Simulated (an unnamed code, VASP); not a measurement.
One calculation of Co, two programs

```
Co
1.0
     2.44308    0.00000    0.00000
    -1.22154    2.11577    0.00000
     0.00000    0.00000    3.96550
Co
2
Direct
  0.33333 0.66667 0.25000
  0.66667 0.33333 0.75000
```

Alike in both runs: task single point; functional revPBE; k mesh 13 × 13 × 7; occupations fermi-dirac, width 0.3 eV; collinear spin.

|  | VASP | unnamed code |
| --- | --- | --- |
| version | VASP 6.6.1 | unnamed code |
| potentials or method | VASP PAW PBE potentials, release 64 (Co), cutoff 520 eV | plane waves, PAW |
| valence electrons in the cell | 18 | 34 |

```csv
,VASP,unnamed code,unnamed code less VASP
net moment per atom (μB),1.28,1.29,+0.009
size of the moment on the site where the two differ most (μB),1.28,1.34,+0.057
```

VASP's potentials were made for PBE, not for revPBE. Site moments also hang on the region over which each program counts them. VASP's potentials hold 18 valence electrons a cell and the unnamed code's 34, so a difference there can come from the potentials and not from the codes. The unnamed code's warnings: given moment on shells.
